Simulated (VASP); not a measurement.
# IrO2 (P4_2/mnm) in VASP: electric field gradients with r2SCAN

Aim: the electric field gradients of IrO2 with r2SCAN.

Program: VASP 6.6.1. These are calculated values, not measurements. Logs are shortened: lines on timing, memory, paths and dates and some standing lists are left out, and cuts for length are marked.

## (1) The cell of the first run

The structure is tetragonal, space group P4_2/mnm (No. 136). The conventional cell has a = 4.499 Å, b = 4.499 Å, c = 3.146 Å, α = 90.00°, β = 90.00°, γ = 90.00°. Ir (site symmetry mmm) has 6 O at 1.96 to 1.99 Å within 2.6 Å. O (site symmetry m2m) has 3 Ir at 1.96 to 1.99 Å and 1 O at 2.44 Å within 2.6 Å.

## (2) Electric field gradients, r2SCAN, collinear spin

File POSCAR:

```
IrO2
1.0
    4.4990000000      0.0000000000      0.0000000000
    0.0000000000      4.4990000000      0.0000000000
    0.0000000000      0.0000000000      3.1460000000
Ir O
2 4
Direct
    0.0000000000      0.0000000000      0.0000000000
    0.5000000000      0.5000000000      0.5000000000
    0.3079224718      0.3079224718      0.0000000000
    0.1920775282      0.8079224718      0.5000000000
    0.6920775282      0.6920775282      0.0000000000
    0.8079224718      0.1920775282      0.5000000000
```

File INCAR.step1:

```
SYSTEM = IrO2
  PREC = Accurate
  ENCUT = 580
  ISMEAR = -1
  SIGMA = 0.05
  LREAL = .False.
  LASPH = .True.
  NELM = 200
  ISPIN = 2
  MAGMOM = 1 1 0 0 0 0
  LMAXMIX = 4
  NBANDS = 34
  GGA = PE
  ALGO = Normal
  EDIFF = 1E-5
  LWAVE = .True.
  LCHARG = .False.
  GGA_COMPAT = .False.
  KPAR = 4
```

File INCAR.step2:

```
SYSTEM = IrO2
  PREC = Accurate
  ENCUT = 580
  EDIFF = 1E-8
  ISMEAR = -1
  SIGMA = 0.05
  LREAL = .False.
  LASPH = .True.
  NELM = 200
  ALGO = Normal
  ISIF = 2
  LWAVE = .False.
  LCHARG = .False.
  ISPIN = 2
  MAGMOM = 1 1 0 0 0 0
  LORBIT = 11
  LMAXMIX = 4
  METAGGA = R2SCAN
  LMIXTAU = .True.
  LEFG = .True.
  NBANDS = 34
  ISTART = 1
  GGA_COMPAT = .False.
  KPAR = 4
```

File KPOINTS:

```
Automatic mesh
0
Gamma
  10 10 15
  0 0 0
```

Potentials or basis: VASP PAW PBE potentials, release 64 (Ir, O).

On the command line:

```
> cat potpaw_PBE.64/Ir/POTCAR potpaw_PBE.64/O/POTCAR > POTCAR
> cp INCAR.step1 INCAR
> mpirun -np 4 vasp_std > vasp.out
> cp INCAR.step2 INCAR
> mpirun -np 4 vasp_std > vasp.out
```

OUTCAR:

```text
SYSTEM = IrO2
   PREC = Accurate
   ENCUT = 580
   EDIFF = 1E-8
   ISMEAR = -1
   LREAL = .False.
   LASPH = .True.
   NELM = 200
   ISIF = 2
   ISPIN = 2
   LORBIT = 11
   METAGGA = R2SCAN
   ISTART = 1

 ion  position               nearest neighbor table
   1  0.000  0.000  0.000-   3 1.96   5 1.96   4 1.99   6 1.99   4 1.99   6 1.99
   2  0.500  0.500  0.500-   4 1.96   6 1.96   5 1.99   3 1.99   3 1.99   5 1.99
   3  0.308  0.308  0.000-   1 1.96   2 1.99   2 1.99
   4  0.192  0.808  0.500-   2 1.96   1 1.99   1 1.99
   5  0.692  0.692  0.000-   1 1.96   2 1.99   2 1.99
   6  0.808  0.192  0.500-   2 1.96   1 1.99   1 1.99

  LATTYP: Found a simple tetragonal cell.
 ALAT       =     4.4990000000
 C/A-ratio  =     0.6992665037

  Lattice vectors:

 A1 = (   4.4990000000,   0.0000000000,   0.0000000000)
 A2 = (   0.0000000000,   4.4990000000,   0.0000000000)
 A3 = (   0.0000000000,   0.0000000000,   3.1460000000)

Analysis of symmetry for initial positions (statically):
=====================================================================
 Subroutine PRICEL returns:
 Original cell was already a primitive cell.

 Routine SETGRP: Setting up the symmetry group for a
 simple tetragonal supercell.

 Subroutine GETGRP returns: Found 16 space group operations
 (whereof  8 operations were pure point group operations)
 out of a pool of 16 trial point group operations.

The static configuration has the point symmetry D_2h.
 The point group associated with its full space group is D_4h.

Analysis of symmetry for dynamics (positions and initial velocities):
=====================================================================
 Subroutine PRICEL returns:
 Original cell was already a primitive cell.

 Routine SETGRP: Setting up the symmetry group for a
 simple tetragonal supercell.

 Subroutine GETGRP returns: Found 16 space group operations
 (whereof  8 operations were pure point group operations)
 out of a pool of 16 trial point group operations.

The dynamic configuration has the point symmetry D_2h.
 The point group associated with its full space group is D_4h.

Analysis of structural, dynamic, and magnetic symmetry:
=====================================================================
 Subroutine PRICEL returns:
 Original cell was already a primitive cell.

 Routine SETGRP: Setting up the symmetry group for a
 simple tetragonal supercell.

 Subroutine GETGRP returns: Found 16 space group operations
 (whereof  8 operations were pure point group operations)
 out of a pool of 16 trial point group operations.

The overall configuration has the point symmetry D_2h.
 The point group associated with its full space group is D_4h.

 Subroutine INISYM returns: Found 16 space group operations
 (whereof  8 operations are pure point group operations),
 and found     1 'primitive' translations

----------------------------------------------------------------------------------------

                                     Primitive cell

  volume of cell :      63.6782

  direct lattice vectors                    reciprocal lattice vectors
     4.499000000  0.000000000  0.000000000     0.222271616  0.000000000  0.000000000
     0.000000000  4.499000000  0.000000000     0.000000000  0.222271616  0.000000000
     0.000000000  0.000000000  3.146000000     0.000000000  0.000000000  0.317863954

  length of vectors
     4.499000000  4.499000000  3.146000000     0.222271616  0.222271616  0.317863954

  position of ions in fractional coordinates (direct lattice)
     0.000000000  0.000000000  0.000000000
     0.500000000  0.500000000  0.500000000
     0.307922472  0.307922472  0.000000000
     0.192077528  0.807922472  0.500000000
     0.692077528  0.692077528  0.000000000
     0.807922472  0.192077528  0.500000000

  ion indices of the primitive-cell ions
   primitive index   ion index
                 1           1
                 2           2
                 3           3
                 4           4
[... 101 lines left out ...]
   AEXX    =    0.0000 exact exchange contribution
   IVDW    =     0    specifies the selected vdW correction
   LEPSILON=     F    determine dielectric tensor
   LRPA    =     F    only Hartree local field effects (RPA)
 spin polarized calculation
  energy-cutoff  :      580.00
  volume of cell :       63.68
 maximum number of plane-waves:      2040
 NGX is ok and might be reduce to    36

 number of electron      41.9999995 magnetization       0.0000222

 Free energy of the ion-electron system (eV)
  ---------------------------------------------------
  ext. energy  EPLUGINS =         0.00000000
  ---------------------------------------------------
  free energy    TOTEN  =      -134.11411285 eV

  energy without entropy =     -134.09057251  energy(sigma->0) =     -134.10234268

 E-fermi :   5.9284     XC(G=0): -12.9119

 val. band max:        5.9224821735   @ k =   0.4000   0.2000   0.2000
 cond. band min:       5.9284855658   @ k =   0.5000   0.3000   0.4667
 fundamental gap:      0.0060033923
 Fermi energy:         5.9283877546

 spin component 1

 k-point     1 :       0.0000    0.0000    0.0000
  band No.  band energies     occupation
      1     -16.4087      1.00000
      2     -15.2295      1.00000
      3     -14.1545      1.00000
      4     -14.1545      1.00000
      5      -4.1616      1.00000
      6      -3.9443      1.00000
[... 853 lines left out ...]
     32      19.8323      0.00000
     33      21.6060      0.00000

 [... further k-points ...]

 spin component 2

 k-point     1 :       0.0000    0.0000    0.0000
  band No.  band energies     occupation
      1     -16.4087      1.00000
      2     -15.2295      1.00000
      3     -14.1545      1.00000
      4     -14.1545      1.00000
      5      -4.1616      1.00000
      6      -3.9443      1.00000
[... 853 lines left out ...]
     32      19.8323      0.00000
     33      21.6060      0.00000

 [... further k-points ...]

 [bands above 33 left out]

------------------------ aborting loop because EDIFF is reached ----------------------------------------

  FORCE on cell =-STRESS in cart. coord.  units (eV):
  Direction    XX          YY          ZZ          XY          YZ          ZX
  --------------------------------------------------------------------------------------
  -------------------------------------------------------------------------------------
  Total        1.3021323      1.3021323      2.9424640      0.0000000      0.0000000      0.0000000
  in kB       32.7623447     32.7623447     74.0339685      0.0000000      0.0000000      0.0000000
  external PRESSURE =      46.5195526 kB  Pullay stress =       0.0000000 kB

 VOLUME and BASIS-vectors are now :
 -----------------------------------------------------------------------------
  energy-cutoff  :      580.00
  volume of cell :       63.68
      direct lattice vectors                 reciprocal lattice vectors
     4.499000000  0.000000000  0.000000000     0.222271616  0.000000000  0.000000000
     0.000000000  4.499000000  0.000000000     0.000000000  0.222271616  0.000000000
     0.000000000  0.000000000  3.146000000     0.000000000  0.000000000  0.317863954

 POSITION                                       TOTAL-FORCE (eV/Angst)
 -----------------------------------------------------------------------------------
      0.00000      0.00000      0.00000         0.000000      0.000000      0.000000
      2.24950      2.24950      1.57300         0.000000      0.000000      0.000000
      1.38534      1.38534      0.00000         0.000173      0.000173      0.000000
      0.86416      3.63484      1.57300        -0.000173      0.000173      0.000000
      3.11366      3.11366      0.00000        -0.000173     -0.000173     -0.000000
      3.63484      0.86416      1.57300         0.000173     -0.000173     -0.000000
 -----------------------------------------------------------------------------------
    total drift:                                0.000000      0.000000      0.000000

  FREE ENERGIE OF THE ION-ELECTRON SYSTEM (eV)
  ---------------------------------------------------
  free  energy   TOTEN  =      -134.1141128535 eV

  energy  without entropy=     -134.0905725114  energy(sigma->0) =     -134.10234268

 Electric field gradients (V/A^2)
---------------------------------------------------------------------
 ion       V_xx      V_yy      V_zz      V_xy      V_xz      V_yz
---------------------------------------------------------------------
   1      97.597    97.597  -195.193  -100.441     0.000     0.000
   2      97.597    97.597  -195.193   100.441     0.000     0.000
   3     -19.036   -19.036    38.071    74.832     0.000     0.000
   4     -19.036   -19.036    38.071   -74.832    -0.000    -0.000
   5     -19.036   -19.036    38.071    74.832    -0.000     0.000
   6     -19.036   -19.036    38.071   -74.832     0.000    -0.000
---------------------------------------------------------------------

 Electric field gradients after diagonalization (V/A^2)
 (convention: |V_zz| > |V_xx| > |V_yy|)
----------------------------------------------------------------------
 ion       V_xx      V_yy      V_zz     asymmetry (V_yy - V_xx)/ V_zz
----------------------------------------------------------------------
   1    -195.193    -2.844   198.037       0.971
   2    -195.193    -2.844   198.037       0.971
   3      55.796    38.071   -93.868       0.189
   4      55.796    38.071   -93.868       0.189
   5      55.796    38.071   -93.868       0.189
   6      55.796    38.071   -93.868       0.189
----------------------------------------------------------------------

           NMR quadrupolar parameters

 Cq : quadrupolar parameter    Cq=e*Q*V_zz/h
 eta: asymmetry parameters     (V_yy - V_xx)/ V_zz
 Q  : nuclear electric quadrupole moment in mb (millibarn)
----------------------------------------------------------------------
 ion       Cq(MHz)       eta       Q (mb)
----------------------------------------------------------------------
   1       0.479       0.971       1.000
   2       0.479       0.971       1.000
   3      -0.227       0.189       1.000
   4      -0.227       0.189       1.000
   5      -0.227       0.189       1.000
   6      -0.227       0.189       1.000
----------------------------------------------------------------------

 total charge

# of ion       s       p       d       tot
------------------------------------------
    1        0.621   0.846   6.841   8.308
    2        0.621   0.846   6.841   8.308
    3        1.559   3.484   0.000   5.043
    4        1.559   3.484   0.000   5.043
    5        1.559   3.484   0.000   5.043
    6        1.559   3.484   0.000   5.043
--------------------------------------------------
tot          7.477  15.630  13.682  36.789

 magnetization (x)

# of ion       s       p       d       tot
------------------------------------------
    1        0.000  -0.000   0.000   0.000
    2        0.000  -0.000   0.000   0.000
    3        0.000   0.000   0.000   0.000
    4        0.000   0.000   0.000   0.000
    5        0.000   0.000   0.000   0.000
    6        0.000   0.000   0.000   0.000
--------------------------------------------------
tot          0.000   0.000   0.000   0.000
```

Run time: 19 min. Hardware: 4 MPI ranks of Oxide Virtual Turin-like, shared host; peak memory 0.64 GiB.

What came out:

| Quantity | Value |
| --- | --- |
| Free energy | -134.1141 eV |
| Pressure | 4.7 GPa |
| Band gap on the k mesh | zero (filled and empty bands overlap) |
| Net moment | 0.00 μB per cell |
| Largest electric field gradient by atom | Ir +198.0; O -93.9 V/Å² |
| Valence electrons inside the program's atomic spheres | Ir 8.31; O 5.04 |

Electric field gradients, principal values (V/Å²):
```
atom   least    middle  greatest (by size)
1 Ir  -2.844  -195.193             198.037
2 Ir  -2.844  -195.193             198.037
 3 O  38.071    55.796             -93.868
 4 O  38.071    55.796             -93.868
 5 O  38.071    55.796             -93.868
 6 O  38.071    55.796             -93.868
```

Caveat: the cell stands under pressure; without QUAD_EFG the Cq values of the log hold for a quadrupole moment of 1 mb, not for the nuclei; the PAW data sets were made with another functional, which shifts forces and pressure a little; spin-orbit coupling is left out, which moves the levels of the heavy elements.
